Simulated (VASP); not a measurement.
# CuSi16 (a cell with a defect) in VASP: further runs

The runs below take CuSi16 (a cell with a defect) through single point, with PBE.

Everything below comes from runs of VASP 6.6.1. Logs are shortened: lines on timing, memory, paths and dates and some standing lists are left out, and cuts for length are marked.

## 1. The cell of the first run

The cell holds a defect, 17 atoms: a = 7.679 Å, b = 7.679 Å, c = 7.679 Å, α = 60.00°, β = 60.00°, γ = 60.00°.

## 2. Single point, PBE

INCAR

```
SYSTEM = CuSi16
ALGO = Normal
EDIFF = 1E-6
ENCUT = 520
GGA = PE
ISIF = 2
ISMEAR = 0
LASPH = .True.
LCHARG = .False.
LREAL = Auto
LWAVE = .False.
NBANDS = 52
NELECT = 74.0
NELM = 60
PREC = Accurate
SIGMA = 0.02
```

KPOINTS

```
k-points
0
Gamma
  2 2 2
  0 0 0
```

POSCAR

```
CuSi16
1.0
    0.0000000000      5.4300000000      5.4300000000
    5.4300000000      0.0000000000      5.4300000000
    5.4300000000      5.4300000000      0.0000000000
Si Cu
16 1
Direct
   -0.0110559853      0.0352180479     -0.0106988950
    0.1311991713      0.1196899632      0.1309995396
    0.0019042357     -0.0147760589      0.5066585635
    0.1293334254      0.1189256906      0.6211280847
    0.0006587477      0.5074394107      0.0004953959
    0.1121132597      0.6637053407      0.1121186004
   -0.0004250460      0.5075699816      0.4921755064
    0.1326449355      0.6107830571      0.6281116022
    0.5067860037     -0.0149117864      0.0017265193
    0.6207430018      0.1190234807      0.1293767035
    0.5054073665     -0.0142893186      0.5054653775
    0.6290220994      0.1116587477      0.6288556169
    0.4920763352      0.5075523941     -0.0004479742
    0.6282709024      0.6106532228      0.1325046041
    0.5045798343      0.4850498158      0.5044463168
    0.6273806630      0.6112303867      0.6273320442
    0.2371906077      0.2925163904      1.2378156538
```

Potentials or basis: VASP PAW PBE potentials, release 64 (Si, Cu).

Run with:

```sh
cat potpaw_PBE.64/Si/POTCAR potpaw_PBE.64/Cu/POTCAR > POTCAR
mpirun -np 1 vasp_std > vasp.out
```

OUTCAR:

```text
SYSTEM = CuSi16
   EDIFF = 1E-6
   ENCUT = 520
   GGA = PE
   ISIF = 2
   ISMEAR = 0
   LASPH = .True.
   LREAL = Auto
   NELECT = 74.0
   NELM = 60
   PREC = Accurate

 ion  position               nearest neighbor table
   1  0.989  0.035  0.989-   4 2.32  10 2.32   2 2.32   6 2.33
   2  0.131  0.120  0.131-   1 2.32   9 2.36   3 2.36   5 2.43  17 2.44
   3  0.002  0.985  0.507-  12 2.34   8 2.35   4 2.36   2 2.36  17 2.96
   4  0.129  0.119  0.621-   1 2.32   3 2.36  11 2.36  17 2.42   7 2.44
   5  0.001  0.507  0.000-   8 2.34  14 2.34   6 2.39   2 2.43  17 2.58
   6  0.112  0.664  0.112-  17 2.33   1 2.33   5 2.39  13 2.39   7 2.39
   7  1.000  0.508  0.492-  16 2.34   8 2.34   6 2.39   4 2.44  17 2.55
   8  0.133  0.611  0.628-  15 2.33   7 2.34   5 2.34   3 2.35
   9  0.507  0.985  0.002-  12 2.34  14 2.35  10 2.36   2 2.36  17 2.96
  10  0.621  0.119  0.129-   1 2.32   9 2.36  11 2.36  17 2.42  13 2.44
  11  0.505  0.986  0.505-  12 2.34  16 2.35   4 2.36  10 2.36  17 2.93
  12  0.629  0.112  0.629-   9 2.34   3 2.34  11 2.34  15 2.34
  13  0.492  0.508  1.000-  16 2.34  14 2.34   6 2.39  10 2.44  17 2.56
  14  0.628  0.611  0.133-  15 2.33  13 2.34   5 2.34   9 2.35
  15  0.505  0.485  0.504-  16 2.33   8 2.33  14 2.33  12 2.34
  16  0.627  0.611  0.627-  15 2.33   7 2.34  13 2.34  11 2.35
  17  0.237  0.293  0.238-   6 2.33   4 2.42  10 2.42   2 2.44   7 2.55  13 2.56   5 2.58  11 2.93
                             3 2.96   9 2.96

  LATTYP: Found a face centered cubic cell.
 ALAT       =    10.8600000000

  Lattice vectors:

 A1 = (   0.0000000000,   5.4300000000,   5.4300000000)
 A2 = (   5.4300000000,   0.0000000000,   5.4300000000)
 A3 = (   5.4300000000,   5.4300000000,   0.0000000000)

Analysis of symmetry for initial positions (statically):
=====================================================================
 Subroutine PRICEL returns:
 Original cell was already a primitive cell.

 Routine SETGRP: Setting up the symmetry group for a
 face centered cubic supercell.

 Subroutine GETGRP returns: Found  1 space group operations
 (whereof  1 operations were pure point group operations)
 out of a pool of 48 trial point group operations.

The static configuration has the point symmetry C_1 .

Analysis of symmetry for dynamics (positions and initial velocities):
=====================================================================
 Subroutine PRICEL returns:
 Original cell was already a primitive cell.

 Routine SETGRP: Setting up the symmetry group for a
 face centered cubic supercell.

 Subroutine GETGRP returns: Found  1 space group operations
 (whereof  1 operations were pure point group operations)
 out of a pool of 48 trial point group operations.

The dynamic configuration has the point symmetry C_1 .

 Subroutine INISYM returns: Found  1 space group operations
 (whereof  1 operations are pure point group operations),
 and found     1 'primitive' translations

----------------------------------------------------------------------------------------

                                     Primitive cell

  volume of cell :     320.2060

  direct lattice vectors                    reciprocal lattice vectors
     0.000000000  5.430000000  5.430000000    -0.092081031  0.092081031  0.092081031
     5.430000000  0.000000000  5.430000000     0.092081031 -0.092081031  0.092081031
     5.430000000  5.430000000  0.000000000     0.092081031  0.092081031 -0.092081031

  length of vectors
     7.679179644  7.679179644  7.679179644     0.159489025  0.159489025  0.159489025

  position of ions in fractional coordinates (direct lattice)
     0.988944015  0.035218048  0.989301105
     0.131199171  0.119689963  0.130999540
     0.001904236  0.985223941  0.506658563
     0.129333425  0.118925691  0.621128085
     0.000658748  0.507439411  0.000495396
     0.112113260  0.663705341  0.112118600
[... 9 lines left out ...]
     0.627380663  0.611230387  0.627332044
     0.237190608  0.292516390  0.237815654

  ion indices of the primitive-cell ions
   primitive index   ion index
                 1           1
                 2           2
                 3           3
                 4           4
                 5           5
                 6           6
[... 9 lines left out ...]
                16          16
                17          17

----------------------------------------------------------------------------------------

 KPOINTS: k-points

Automatic generation of k-mesh.
 Grid dimensions read from file:
 generate k-points for:    2    2    2

 Generating k-lattice:

  Cartesian coordinates                     Fractional coordinates (reciprocal lattice)
    -0.046040516  0.046040516  0.046040516     0.500000000  0.000000000  0.000000000
     0.046040516 -0.046040516  0.046040516     0.000000000  0.500000000  0.000000000
     0.046040516  0.046040516 -0.046040516     0.000000000  0.000000000  0.500000000

  Length of vectors
     0.079744512  0.079744512  0.079744512

  Shift w.r.t. Gamma in fractional coordinates (k-lattice)
     0.000000000  0.000000000  0.000000000

 Subroutine IBZKPT returns following result:
 ===========================================

 Found      8 irreducible k-points:

 Following reciprocal coordinates:
            Coordinates               Weight
  0.000000  0.000000  0.000000      1.000000
  0.500000  0.000000  0.000000      1.000000
  0.000000  0.500000  0.000000      1.000000
  0.000000  0.000000  0.500000      1.000000
  0.500000  0.500000  0.500000      1.000000
  0.500000  0.500000  0.000000      1.000000
  0.000000  0.500000  0.500000      1.000000
  0.500000  0.000000  0.500000      1.000000
   k-points           NKPTS =      8   k-points in BZ     NKDIM =      8   number of bands    NBANDS=     52
   number of dos      NEDOS =    301   number of ions     NIONS =     17
   total plane-waves  NPLWV = 216000
   dimension x,y,z NGX =    60 NGY =   60 NGZ =   60
   dimension x,y,z NGXF=   120 NGYF=  120 NGZF=  120
   ions per type =              16   1
   NGX,Y,Z   is equivalent  to a cutoff of  12.99, 12.99, 12.99 a.u.
   NGXF,Y,Z  is equivalent  to a cutoff of  25.98, 25.98, 25.98 a.u.
 SYSTEM =  CuSi16
   PREC   = accura    normal or accurate (medium, high low for compatibility)
   ISTART =      0    job   : 0-new  1-cont  2-samecut
   ICHARG =      2    charge: 1-file 2-atom 10-const
   ISPIN  =      1    spin polarized calculation?
   LNONCOLLINEAR =      F non collinear calculations
   LSORBIT =      F    spin-orbit coupling
   LASPH  =      T    aspherical Exc in radial PAW
   ENCUT  =  520.0 eV  38.22 Ry    6.18 a.u.  14.28 14.28 14.28*2*pi/ulx,y,z
   NELM   =     60;   NELMIN=  2; NELMDL= -5     # of ELM steps
   EDIFF  = 0.1E-05   stopping-criterion for ELM
   LREAL  =      T    real-space projection
   EDIFFG = 0.1E-04   stopping-criterion for IOM
   NSW    =      0    number of steps for IOM
   IBRION =     -1    ionic relax: 0-MD 1-quasi-New 2-CG
   NFREE  =      0    steps in history (QN), initial steepest desc. (CG)
   ISIF   =      2    stress and relaxation
   ISYM   =      2    0-nonsym 1-usesym 2-fastsym
   POTIM  = 0.5000    time-step for ionic-motion
   TEBEG  =    0.0;   TEEND  =   0.0 temperature during run
   PSTRESS=    0.0 pullay stress
   NELECT =      74.0000    total number of electrons
   NUPDOWN=      -1.0000    fix difference up-down
   EMIN   =  10.00;   EMAX   =-10.00  energy-range for DOS
   EFERMI =   0.00;   METHOD = LEGACY
   ISMEAR =     0;   SIGMA  =   0.02  broadening in eV -4-tet -1-fermi 0-gaus
   EFERMI_NEDOS =   21; number of points for ismear=-14 and -15
   IALGO  =     38    algorithm
   IMIX   =      4    mixing-type and parameters
     AMIX     =   0.40;   BMIX     =  1.00
     AMIX_MAG =   1.60;   BMIX_MAG =  1.00
  volume/ion in A,a.u.               =      18.84       127.11
  Fermi-wavevector in a.u.,A,eV,Ry     =   1.004636  1.898488 13.732283  1.009294
  Thomas-Fermi vector in A             =   2.137265
   LORBIT       =      0    0 simple, 1 ext, 2 COOP (PROOUT), +10 PAW based schemes
   GGA     = PE    functional components
   LHFCALC =     F    Hartree Fock is set to
   AEXX    =    0.0000 exact exchange contribution
   IVDW    =     0    specifies the selected vdW correction
   LEPSILON=     F    determine dielectric tensor
   LRPA    =     F    only Hartree local field effects (RPA)
 non-spin polarized calculation
 Gauss-broadening in eV      SIGMA  =   0.02
  energy-cutoff  :      520.00
  volume of cell :      320.21
 maximum number of plane-waves:      8646
 NGX is ok and might be reduce to    60

 number of electron      74.0000001 magnetization

 Free energy of the ion-electron system (eV)
  ---------------------------------------------------
  ext. energy  EPLUGINS =         0.00000000
  ---------------------------------------------------
  free energy    TOTEN  =       -94.22036527 eV

  energy without entropy =      -94.22036527  energy(sigma->0) =      -94.22036527

 E-fermi :   6.2973     XC(G=0):  -9.6085

 val. band max:        6.1985331549   @ k =   0.0000   0.0000   0.0000
 cond. band min:       6.5640138155   @ k =   0.0000   0.0000   0.0000
 fundamental gap:      0.3654806606
 Fermi energy:         6.2973484951

 k-point     1 :       0.0000    0.0000    0.0000
  band No.  band energies     occupation
      1      -5.8940      2.00000
      2      -3.5500      2.00000
      3      -3.5044      2.00000
      4      -3.4705      2.00000
      5      -3.4692      2.00000
      6      -2.0427      2.00000
[... 41 lines left out ...]
     48       8.4523      0.00000
     49       8.7567      0.00000

 k-point     2 :       0.5000    0.0000    0.0000
  band No.  band energies     occupation
      1      -5.2243      2.00000
      2      -4.9339      2.00000
      3      -3.2967      2.00000
      4      -3.2628      2.00000
      5      -3.1618      2.00000
      6      -3.0399      2.00000
[... 304 lines left out ...]
 k-point     8 :       0.5000    0.0000    0.5000
  band No.  band energies     occupation
      1      -4.9292      2.00000
      2      -4.7237      2.00000
      3      -3.8695      2.00000
      4      -3.7761      2.00000
      5      -3.7471      2.00000
      6      -3.7368      2.00000
[... 41 lines left out ...]
     48      10.4985      0.00000
     49      10.5096      0.00000
 [bands above 49 left out]

------------------------ aborting loop because EDIFF is reached ----------------------------------------

  FORCE on cell =-STRESS in cart. coord.  units (eV):
  Direction    XX          YY          ZZ          XY          YZ          ZX
  --------------------------------------------------------------------------------------
  -------------------------------------------------------------------------------------
  Total       -1.7855144     -1.8952086     -1.8001512     -0.2288111     -0.2375258      0.1640758
  in kB       -8.9339695     -9.4828334     -9.0072058     -1.1448751     -1.1884799      0.8209670
  external PRESSURE =      -9.1413362 kB  Pullay stress =       0.0000000 kB

 VOLUME and BASIS-vectors are now :
 -----------------------------------------------------------------------------
  energy-cutoff  :      520.00
  volume of cell :      320.21
      direct lattice vectors                 reciprocal lattice vectors
     0.000000000  5.430000000  5.430000000    -0.092081031  0.092081031  0.092081031
     5.430000000  0.000000000  5.430000000     0.092081031 -0.092081031  0.092081031
     5.430000000  5.430000000  0.000000000     0.092081031  0.092081031 -0.092081031

 POSITION                                       TOTAL-FORCE (eV/Angst)
 -----------------------------------------------------------------------------------
      5.56314     10.74187      5.56120        -0.008490      0.006226     -0.007954
      1.36124      1.42374      1.36233        -0.000162     -0.008327     -0.002711
      8.10092      2.76150      5.36011        -0.000192      0.001274      0.005816
      4.01849      4.07501      1.34805         0.007781     -0.001018      0.009468
      2.75809      0.00627      2.75897        -0.005800     -0.002248     -0.006954
      4.21272      1.21758      4.21270         0.007569     -0.004872      0.006779
[... 9 lines left out ...]
      6.72539      6.81309      6.72566         0.001288     -0.001271     -0.000199
      2.87970      2.57928      2.87631        -0.012512      0.003515     -0.011391
 -----------------------------------------------------------------------------------
    total drift:                                0.004327      0.001777      0.005273

  FREE ENERGIE OF THE ION-ELECTRON SYSTEM (eV)
  ---------------------------------------------------
  free  energy   TOTEN  =       -94.2203652679 eV

  energy  without entropy=      -94.2203652679  energy(sigma->0) =      -94.22036527
```

It took 6.2 min on 1 thread of Intel Xeon Platinum 8259CL at 2.50GHz (Skylake/Cascade Lake), shared host; peak memory 0.5 GiB.

Results:

| Property | Result |
| --- | --- |
| Free energy | -94.2204 eV |
| Largest force | 0.017 eV/Å |

Forces in eV/Å, atoms in the order of the input:
```
Si  -0.008  0.006 -0.008
Si   0.000 -0.008 -0.003
Si   0.000  0.001  0.006
Si   0.008 -0.001  0.009
Si  -0.006 -0.002 -0.007
Si   0.008 -0.005  0.007
Si  -0.004  0.007 -0.003
Si   0.007 -0.001  0.000
Si   0.006  0.001  0.001
Si   0.009  0.002  0.008
Si  -0.003 -0.001 -0.003
Si  -0.002 -0.003 -0.001
Si  -0.003  0.008 -0.004
Si   0.000 -0.002  0.007
Si   0.001 -0.005  0.002
Si   0.001 -0.001  0.000
Cu  -0.013  0.004 -0.011
```

Caveat: the k points lie up to 0.50 Å⁻¹ apart; the cell carries a net charge on a neutralising background, which shifts energy and pressure; the cell is charged against a uniform background, so pressure and absolute levels hang on convention.

(Part 1 of 2 ends here.)
